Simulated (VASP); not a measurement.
# C in VASP: a series of runs

C is run at these levels: PBE; tasks: single point.

Everything below comes from runs of VASP 6.6.1. Logs are shortened: lines on timing, memory, paths and dates and some standing lists are left out, and cuts for length are marked.

## 1. The cell of the first run

It takes space group Fmmm (No. 69, orthorhombic). Conventional cell: a = 2.467 Å, b = 4.272 Å, c = 8.698 Å, α = 90.00°, β = 90.00°, γ = 90.00°. Within 1.9 Å of C (site symmetry m2m) lie 3 C at 1.42 Å.

## 2. Single point, PBE (strain along c alone, the other axes held: +2.0 %, then relaxed in part)

Input file INCAR:

```
SYSTEM = C
PREC     = Accurate       ! precision mode
ENCUT    = 520            ! plane-wave cutoff, eV
EDIFF    = 1E-6           ! SCF threshold, eV
ISMEAR   = 0              ! smearing method
SIGMA    = 0.1            ! smearing width, eV
LREAL    = .FALSE.        ! projectors in reciprocal space
LASPH    = .TRUE.         ! aspherical terms in the spheres
NELM     = 80             ! most SCF steps
ALGO     = Normal         ! electronic algorithm
ISIF     = 2              ! what is computed and relaxed
LWAVE    = .FALSE.        ! write WAVECAR
LCHARG   = .FALSE.        ! write CHGCAR
GGA      = PE             ! functional
NBANDS   = 26             ! bands
```

Input file KPOINTS:

```
Automatic mesh
0
G
  14 8 4
  0 0 0
```

Input file POSCAR:

```
C
1.0
    2.4665773906      0.0000000000      0.0000000000
    0.0000000000      4.2720832870      0.0000000000
    0.0000000000      0.0000000000      8.6980904799
C
8
Direct
    0.5000000000      0.6666084093      0.5000000000
    0.0000000000      0.8333915907      0.5000000000
    0.5000000000      0.1666084093      0.0000000000
    0.0000000000      0.3333915907      0.0000000000
    0.0000000000      0.6666084093      0.0000000000
    0.5000000000      0.8333915907      0.0000000000
    0.0000000000      0.1666084093      0.5000000000
    0.5000000000      0.3333915907      0.5000000000
```

Potentials or basis: VASP PAW PBE potentials, release 64 (C).

Launch:

```
$ cat potpaw_PBE.64/C/POTCAR > POTCAR
$ mpirun -np 1 vasp_std > vasp.out
```

OUTCAR:

```text
SYSTEM = C
   PREC = Accurate
   ENCUT = 520
   EDIFF = 1E-6
   ISMEAR = 0
   LREAL = .FALSE.
   LASPH = .TRUE.
   NELM = 80
   ISIF = 2
   GGA = PE

 ion  position               nearest neighbor table
   1  0.500  0.667  0.500-   8 1.42   2 1.42   2 1.42
   2  0.000  0.833  0.500-   7 1.42   1 1.42   1 1.42
   3  0.500  0.167  0.000-   6 1.42   4 1.42   4 1.42
   4  0.000  0.333  0.000-   5 1.42   3 1.42   3 1.42
   5  0.000  0.667  0.000-   4 1.42   6 1.42   6 1.42
   6  0.500  0.833  0.000-   3 1.42   5 1.42   5 1.42
   7  0.000  0.167  0.500-   2 1.42   8 1.42   8 1.42
   8  0.500  0.333  0.500-   1 1.42   7 1.42   7 1.42

  LATTYP: Found a simple orthorhombic cell.
 ALAT       =     2.4665773906
 B/A-ratio  =     1.7319883427
 C/A-ratio  =     3.5263805275

  Lattice vectors:

 A1 = (   2.4665773906,   0.0000000000,   0.0000000000)
 A2 = (   0.0000000000,   4.2720832870,   0.0000000000)
 A3 = (   0.0000000000,   0.0000000000,   8.6980904799)

Analysis of symmetry for initial positions (statically):
=====================================================================
 Subroutine PRICEL returns following result:

  LATTYP: Found a face centered orthorhombic cell.
 ALAT       =     2.4665773906
 B/A-ratio  =     1.7319883427
 C/A-ratio  =     3.5263805275

  Lattice vectors:

 A1 = (   0.0000000000,  -2.1360416435,  -4.3490452400)
 A2 = (   1.2332886953,   0.0000000000,  -4.3490452399)
 A3 = (   1.2332886953,  -2.1360416435,   0.0000000000)

   4 primitive cells build up your supercell.

 Routine SETGRP: Setting up the symmetry group for a
 simple orthorhombic supercell.

 Subroutine GETGRP returns: Found  8 space group operations
 (whereof  8 operations were pure point group operations)
 out of a pool of  8 trial point group operations.

The static configuration has the point symmetry D_2h.

Analysis of symmetry for dynamics (positions and initial velocities):
=====================================================================
 Subroutine PRICEL returns following result:

  LATTYP: Found a face centered orthorhombic cell.
 ALAT       =     2.4665773906
 B/A-ratio  =     1.7319883427
 C/A-ratio  =     3.5263805275

  Lattice vectors:

 A1 = (   0.0000000000,  -2.1360416435,  -4.3490452400)
 A2 = (   1.2332886953,   0.0000000000,  -4.3490452399)
 A3 = (   1.2332886953,  -2.1360416435,   0.0000000000)

   4 primitive cells build up your supercell.

 Routine SETGRP: Setting up the symmetry group for a
 simple orthorhombic supercell.

 Subroutine GETGRP returns: Found  8 space group operations
 (whereof  8 operations were pure point group operations)
 out of a pool of  8 trial point group operations.

The dynamic configuration has the point symmetry D_2h.

 Subroutine INISYM returns: Found  8 space group operations
 (whereof  8 operations are pure point group operations),
 and found     4 'primitive' translations

----------------------------------------------------------------------------------------

                                     Primitive cell

  volume of cell :      22.9139

  direct lattice vectors                    reciprocal lattice vectors
     0.000000000 -2.136041644 -4.349045240    -0.405420079 -0.234077833 -0.114967762
     1.233288695  0.000000000 -4.349045240     0.405420079  0.234077833 -0.114967762
     1.233288695 -2.136041644  0.000000000     0.405420079 -0.234077833  0.114967762

  length of vectors
     4.845293428  4.520530445  2.466510675     0.482053378  0.482053378  0.482053378

  position of ions in fractional coordinates (direct lattice)
     0.333391591  0.666608409  0.333391591
     0.666608409  0.333391591  0.666608409

  ion indices of the primitive-cell ions
   primitive index   ion index
                 1           1
                 2           8

----------------------------------------------------------------------------------------

 KPOINTS: Automatic mesh

Automatic generation of k-mesh.
 Grid dimensions read from file:
 generate k-points for:   14    8    4

 Generating k-lattice:

  Cartesian coordinates                     Fractional coordinates (reciprocal lattice)
     0.028958577  0.000000000  0.000000000     0.071428571  0.000000000  0.000000000
     0.000000000  0.029259729  0.000000000     0.000000000  0.125000000  0.000000000
     0.000000000  0.000000000  0.028741941     0.000000000  0.000000000  0.250000000

  Length of vectors
     0.028958577  0.029259729  0.028741941

  Shift w.r.t. Gamma in fractional coordinates (k-lattice)
     0.000000000  0.000000000  0.000000000

 Subroutine IBZKPT returns following result:
 ===========================================

 Found    120 irreducible k-points:

 Following reciprocal coordinates:
            Coordinates               Weight
  0.000000  0.000000  0.000000      1.000000
  0.071429  0.000000  0.000000      2.000000
  0.142857  0.000000  0.000000      2.000000
  0.214286  0.000000  0.000000      2.000000
  0.285714  0.000000  0.000000      2.000000
  0.357143  0.000000  0.000000      2.000000
[... 16 lines left out ...]
  0.428571  0.250000  0.000000      4.000000
  0.500000  0.250000  0.000000      2.000000
 [... further k-points ...]
   k-points           NKPTS =    120   k-points in BZ     NKDIM =    120   number of bands    NBANDS=     26
   number of dos      NEDOS =    301   number of ions     NIONS =      8
   total plane-waves  NPLWV =  40320
   dimension x,y,z NGX =    18 NGY =   32 NGZ =   70
   dimension x,y,z NGXF=    36 NGYF=   64 NGZF=  140
   ions per type =               8
   NGX,Y,Z   is equivalent  to a cutoff of  12.13, 12.45, 13.38 a.u.
   NGXF,Y,Z  is equivalent  to a cutoff of  24.26, 24.91, 26.76 a.u.
 SYSTEM =  C
   PREC   = accura    normal or accurate (medium, high low for compatibility)
   ISTART =      0    job   : 0-new  1-cont  2-samecut
   ICHARG =      2    charge: 1-file 2-atom 10-const
   ISPIN  =      1    spin polarized calculation?
   LNONCOLLINEAR =      F non collinear calculations
   LSORBIT =      F    spin-orbit coupling
   LASPH  =      T    aspherical Exc in radial PAW
   ENCUT  =  520.0 eV  38.22 Ry    6.18 a.u.   4.59  7.94 16.17*2*pi/ulx,y,z
   NELM   =     80;   NELMIN=  2; NELMDL= -5     # of ELM steps
   EDIFF  = 0.1E-05   stopping-criterion for ELM
   LREAL  =      F    real-space projection
   EDIFFG = 0.1E-04   stopping-criterion for IOM
   NSW    =      0    number of steps for IOM
   IBRION =     -1    ionic relax: 0-MD 1-quasi-New 2-CG
   NFREE  =      0    steps in history (QN), initial steepest desc. (CG)
   ISIF   =      2    stress and relaxation
   ISYM   =      2    0-nonsym 1-usesym 2-fastsym
   POTIM  = 0.5000    time-step for ionic-motion
   TEBEG  =    0.0;   TEEND  =   0.0 temperature during run
   PSTRESS=    0.0 pullay stress
   NELECT =      32.0000    total number of electrons
   NUPDOWN=      -1.0000    fix difference up-down
   EMIN   =  10.00;   EMAX   =-10.00  energy-range for DOS
   EFERMI =   0.00;   METHOD = LEGACY
   ISMEAR =     0;   SIGMA  =   0.10  broadening in eV -4-tet -1-fermi 0-gaus
   EFERMI_NEDOS =   21; number of points for ismear=-14 and -15
   IALGO  =     38    algorithm
   IMIX   =      4    mixing-type and parameters
     AMIX     =   0.40;   BMIX     =  1.00
     AMIX_MAG =   1.60;   BMIX_MAG =  1.00
  volume/ion in A,a.u.               =      11.46        77.32
  Fermi-wavevector in a.u.,A,eV,Ry     =   1.152759  2.178400 18.080162  1.328854
  Thomas-Fermi vector in A             =   2.289408
   LORBIT       =      0    0 simple, 1 ext, 2 COOP (PROOUT), +10 PAW based schemes
   GGA     = PE    functional components
   LHFCALC =     F    Hartree Fock is set to
   AEXX    =    0.0000 exact exchange contribution
   IVDW    =     0    specifies the selected vdW correction
   LEPSILON=     F    determine dielectric tensor
   LRPA    =     F    only Hartree local field effects (RPA)
 non-spin polarized calculation
 Gauss-broadening in eV      SIGMA  =   0.10
  energy-cutoff  :      520.00
  volume of cell :       91.66
 maximum number of plane-waves:      2500
   NGX =  9   NGY = 15   NGZ = 33

 number of electron      32.0000010 magnetization

 Free energy of the ion-electron system (eV)
  ---------------------------------------------------
  ext. energy  EPLUGINS =         0.00000000
  ---------------------------------------------------
  free energy    TOTEN  =       -73.81321747 eV

  energy without entropy =      -73.81321669  energy(sigma->0) =      -73.81321708

 E-fermi :   2.6301     XC(G=0):  -8.5980

 val. band max:        2.3638063539   @ k =   0.3571   0.0000   0.0000
 cond. band min:       2.8906452227   @ k =   0.3571   0.0000   0.0000
 fundamental gap:      0.5268388687
 Fermi energy:         2.6300793382

 k-point     1 :       0.0000    0.0000    0.0000
  band No.  band energies     occupation
      1     -16.8748      2.00000
      2     -16.8457      2.00000
      3     -11.6302      2.00000
      4     -11.6112      2.00000
      5     -10.5890      2.00000
      6     -10.5735      2.00000
[... 18 lines left out ...]
     25      10.9670      0.00000
     26      10.9691      0.00000

 k-point     2 :       0.0714    0.0000    0.0000
  band No.  band energies     occupation
      1     -16.7844      2.00000
      2     -16.7554      2.00000
      3     -11.5525      2.00000
      4     -11.5338      2.00000
      5     -10.5127      2.00000
      6     -10.4974      2.00000
[... 18 lines left out ...]
     25      11.3404      0.00000
[... 608 lines left out ...]
     25      12.4475      0.00000
     26      12.9948      0.00000

 k-point    24 :       0.5000    0.2500    0.0000
  band No.  band energies     occupation
      1     -12.2614      2.00000
      2     -12.2614      2.00000
      3     -12.2434      2.00000
      4     -12.2434      2.00000
      5      -9.3610      2.00000
      6      -9.3610      2.00000
[... 18 lines left out ...]
     25      11.9517      0.00000
     26      11.9517      0.00000

 [... further k-points ...]

------------------------ aborting loop because EDIFF is reached ----------------------------------------

  FORCE on cell =-STRESS in cart. coord.  units (eV):
  Direction    XX          YY          ZZ          XY          YZ          ZX
  --------------------------------------------------------------------------------------
  -------------------------------------------------------------------------------------
  Total        0.3953099      0.2035851     -0.0204324      0.0000000      0.0000000      0.0000000
  in kB        6.9101881      3.5587566     -0.3571679      0.0000000      0.0000000      0.0000000
  external PRESSURE =       3.3705923 kB  Pullay stress =       0.0000000 kB

 VOLUME and BASIS-vectors are now :
 -----------------------------------------------------------------------------
  energy-cutoff  :      520.00
  volume of cell :       91.66
      direct lattice vectors                 reciprocal lattice vectors
     2.466577391  0.000000000  0.000000000     0.405420079  0.000000000  0.000000000
     0.000000000  4.272083287  0.000000000     0.000000000  0.234077833  0.000000000
     0.000000000  0.000000000  8.698090480     0.000000000  0.000000000  0.114967762

 POSITION                                       TOTAL-FORCE (eV/Angst)
 -----------------------------------------------------------------------------------
      1.23329      2.84781      4.34905        -0.000000      0.000032     -0.000000
      0.00000      3.56032      4.34905        -0.000000     -0.000032     -0.000000
      1.23329      0.71177      0.00000        -0.000000      0.000032      0.000000
      0.00000      1.42428      0.00000        -0.000000     -0.000032      0.000000
      0.00000      2.84781      0.00000         0.000000      0.000032     -0.000000
      1.23329      3.56032      0.00000        -0.000000     -0.000032      0.000000
      0.00000      0.71177      4.34905         0.000000      0.000032      0.000000
      1.23329      1.42428      4.34905        -0.000000     -0.000032      0.000000
 -----------------------------------------------------------------------------------
    total drift:                                0.000000      0.000000      0.000000

  FREE ENERGIE OF THE ION-ELECTRON SYSTEM (eV)
  ---------------------------------------------------
  free  energy   TOTEN  =       -73.8132174702 eV

  energy  without entropy=      -73.8132166934  energy(sigma->0) =      -73.81321708
```

Wall time 3 min (1 thread of Intel Xeon Platinum 8259CL at 2.50GHz (Skylake/Cascade Lake), shared host); peak memory 0.31 GiB.

What came out:

| Quantity | Value |
| --- | --- |
| Free energy | -73.8132 eV |
| Pressure | 0.3 GPa |

Stress tensor (GPa, compression positive):
```
 0.69  0.00  0.00
 0.00  0.36  0.00
 0.00  0.00 -0.04
```

Caveat: the cell differs from its parent crystal (strain along c alone, the other axes held: +2.0 %, then relaxed in part); this functional lacks dispersion, which binds layers or chains, so the pressure and a relaxed spacing across them are unreliable.

(Part 1 of 2 ends here.)
